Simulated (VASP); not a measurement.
Wanted: the native input for a VASP 6.6.1 run.

- Task: single point
- Functional: PBE
- Potentials or basis: VASP PAW PBE potentials, release 64 (Ag, K_sv, Se)
- Cutoff: 520 eV
- k mesh: 2 × 2 × 2
- Occupations: fermi-dirac, width 0.1 eV
- Spin: no spin polarisation
- Dipole correction: no
- Further INCAR settings: LREAL = Auto; ALGO = Normal; EDIFF = 1e-07; NBANDS = 120

The structure of K3Ag12Se8 (a cell with a defect) lies in POSCAR:

```
K3Ag12Se8
1.0
   -0.0000002600      8.8232620000     -0.0000001300
    8.3573440700     -2.2058152500      0.0000000300
    3.8015500000      0.0000000000     -7.9522570000
Ag K Se
12 3 8
Direct
    0.3447720740      0.3671025209      0.5745035612
    0.1706680941      0.6292314415      0.4185630566
    0.2967350707      0.1934220346      0.3519471223
    0.2040451823      0.8040057313      0.6480321244
    0.0293684280      0.1199580675      0.5996433465
    0.4752956447      0.8954421730      0.3911088343
    0.8444028911      0.3828375663      0.5653559614
    0.6471351496      0.6312314572      0.4189792828
    0.7970550862      0.1914416241      0.3559273678
    0.7014885255      0.8082535698      0.6512283158
    0.5254062283      0.1039229412      0.6029815101
    0.9706115459      0.8782902239      0.4075289443
    0.0750816619      0.2849223998      0.9526173511
    0.5646119760      1.2616724781     -0.0491793758
    0.9277557693      0.7265908715      0.0485060909
    0.2544610893      0.0233980880      0.7895748298
    0.2398497376      0.9752009265      0.2102556542
    0.0985758408      0.4033018948      0.2901312167
    0.4024188825      0.5980841933      0.6977077031
    0.7580298446      0.0318553073      0.7879865933
    0.7506153831      0.9761625258      0.2098675799
    0.5996642642      0.3995692363      0.2957145291
    0.8979622121      0.5946005058      0.7144191770
```

The input as run:

INCAR

```
  PREC = Accurate
  ENCUT = 520
  EDIFF = 1E-7
  ISMEAR = -1
  SIGMA = 0.1
  LREAL = Auto
  LASPH = T
  NELM = 100
  ALGO = Normal
  ISIF = 2
  LWAVE = F
  LCHARG = F
  GGA = PE
  NBANDS = 120
  LUSENCCL = F
```

KPOINTS

```
regular mesh
0
Gamma
  2 2 2
```

Potentials or basis: VASP PAW PBE potentials, release 64 (Ag, K_sv, Se).

Run with:

```bash
$ cat potpaw_PBE.64/Ag/POTCAR potpaw_PBE.64/K_sv/POTCAR potpaw_PBE.64/Se/POTCAR > POTCAR
$ mpirun -np 1 vasp_std > vasp.out
```

It gave:

```
Pressure               : 0.3 GPa
Largest force          : 0.019 eV/Å
Band gap on the k mesh : zero (an odd number of electrons rules out a gap without spin polarisation)
```

Caveat: the k points lie up to 0.42 Å⁻¹ apart, too coarse for converged energies and pressures of a metal.

Run time: 110 s on 1 × NVIDIA H100 80GB with 1 thread of Intel(R) Xeon(R) Platinum 8481C CPU @ 2.70GHz (Sapphire Rapids), on a shared host, peak memory 1.7 GiB.
